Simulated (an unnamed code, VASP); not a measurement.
FeSnRu2S4: VASP beside the unnamed code

```
Fe Sn Ru S
1.0
     0.00000    5.69860    0.00000
     5.69860    0.00000    0.00000
     2.84930    2.84930   -4.71757
Fe Sn Ru S
1 1 2 4
Direct
  0.00000 0.00000 0.00000
  0.50000 0.50000 0.00000
  0.25000 0.75000 0.50000
  0.75000 0.25000 0.50000
  0.34614 0.34614 0.70923
  0.65386 0.05537 0.29077
  0.94463 0.94463 0.70923
  0.05537 0.65386 0.29077
```

Alike in both runs: functional PBE; k mesh 4 × 4 × 4; no spin polarisation.

The unnamed code relaxed the structure, and its values are those at the end. VASP's run is a single point on that final structure, the one shown.

|  | VASP | unnamed code |
| --- | --- | --- |
| version | VASP 6.6.1 | unnamed code |
| potentials or method | VASP PAW PBE potentials, release 64 (Fe, Sn_d, Ru_pv, S) | PAW plane waves |
| plane-wave cutoff (eV) | 600 | 420 |
| occupations | fermi-dirac, width 0.1 eV | fermi-dirac |
| valence electrons in the cell | 74 | 86 |

```csv
,VASP,unnamed code,unnamed code less VASP
gap on the k mesh at the Fermi level (eV),none,none,-
pressure (GPa),0.0,0.0,-0.06
rms of the force components (eV/Å),0.025,0.003,-0.0214
```

A gap of «none» marks a metal or a gap that the smearing closes. VASP's potentials hold 74 valence electrons a cell and the unnamed code's 86, so a difference there can come from the potentials and not from the codes.

Run times:

- unnamed code: 209 s of wall time on 1 thread of an Arm Neoverse V2, started by `dft run input.yaml --threads 1 --pin off --max-ram 2560MiB --backend cpu --events-out ev --progress --plain --runs-dir out`.

Each run was timed once on a host shared with other jobs, which can slow it. The unnamed code's time covers its whole relaxation, of 12 steps. The unnamed code was a development build.
